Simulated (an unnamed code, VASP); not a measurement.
**PbS: VASP beside the unnamed code**

The input POSCAR:

```
PbS
1.0
    3.6351320118      0.0000000000      0.0000000000
    0.0000000000      3.6351320118      0.0000000000
    0.0000000000      0.0000000000      3.6351320118
Pb S
1 1
Direct
    0.0000000000      0.0000000000      0.0000000000
    0.5000000000      0.5000000000      0.5000000000
```

File INCAR.step1:

```
SYSTEM = PbS
PREC = Accurate ; ENCUT = 520
EDIFF = 1E-5 ; ISMEAR = -1
SIGMA = 0.02 ; LREAL = .False.
LASPH = .True. ; NELM = 80
ALGO = Normal ; ISIF = 2
LWAVE = .True. ; LCHARG = .False.
GGA = PE ; NBANDS = 17
```

Contents of INCAR.step2:

```
SYSTEM = PbS
PREC = Accurate ; ENCUT = 520
EDIFF = 1E-6 ; ISMEAR = -1
SIGMA = 0.02 ; LREAL = .False.
LASPH = .True. ; NELM = 80
ALGO = Normal ; ISIF = 2
LWAVE = .False. ; LCHARG = .False.
GGA = PE ; LHFCALC = .True.
AEXX = 0.2 ; HFSCREEN = 0.5
PRECFOCK = Normal ; ISTART = 1
NBANDS = 17
```

Contents of KPOINTS:

```
Automatic mesh
0
Gamma
  4 4 4
  0 0 0
```

Input for the unnamed code:

```yaml
crystal:
  lattice:
    - [3.6351320118, 0.0, 0.0]
    - [0.0, 3.6351320118, 0.0]
    - [0.0, 0.0, 3.6351320118]
  atoms:
    - { symbol: Pb, position: [0.0, 0.0, 0.0] }
    - { symbol: S, position: [0.5, 0.5, 0.5] }
kpoints:
  mp_grid: { grid: [4, 4, 4] }
hamiltonian:
  xc: { exchange: pbe, correlation: pbe, exx: { coeff: 0.2, omega: 0.5 } }
scf:
  occupations: { method: fermi_dirac, width: 0.02 }
  n_extra_bands: 4
output:
  forces: true
  stress: true
  eigenvalues: true
```

Alike in both runs: task single point; functional PBE-based screened hybrid with a share of 0.2 of exact exchange and HFSCREEN = 0.5; k mesh 4 × 4 × 4; occupations fermi-dirac, width 0.02 eV; no spin polarisation.

|  | VASP | unnamed code |
| --- | --- | --- |
| version | VASP 6.6.1 | unnamed code |
| potentials or method | VASP PAW PBE potentials, release 64 (Pb_d, S) | plane waves |
| plane-wave cutoff (eV) | 520 | 420 |
| valence electrons in the cell | 20 | 20 |

```tsv
	VASP	unnamed code	unnamed code less VASP
pressure (GPa)	-0.9	-0.8	+0.10
```

VASP's potentials were made for PBE, not for PBE-based screened hybrid. The functional is the same, so the differences come from potentials, cutoffs and numerics. The unnamed code's warnings: filled band counts differ across k points, stress exchange threshold loose, stress scf threshold loose.

The k mesh is coarse, so the values compare programs but aren't converged. Spin-orbit coupling is off throughout.

Run times:

|  | VASP | unnamed code |
| --- | --- | --- |
| wall time | not given | 9.9 s |
| run on | 1 core | 4 threads |
| processor | Intel Xeon Platinum 8488C (Sapphire Rapids) | Arm Neoverse N1 |
| launch command | `mpirun -np 1 vasp_std > vasp.out` | `dft run input.yaml --threads 4 --pin off --max-ram 3686MiB --backend cpu --events-out ev --progress --plain --runs-dir out` |

Each run was timed once on a host shared with other jobs, which can slow it. A time includes anything else that the run computed. The unnamed code was a development build.
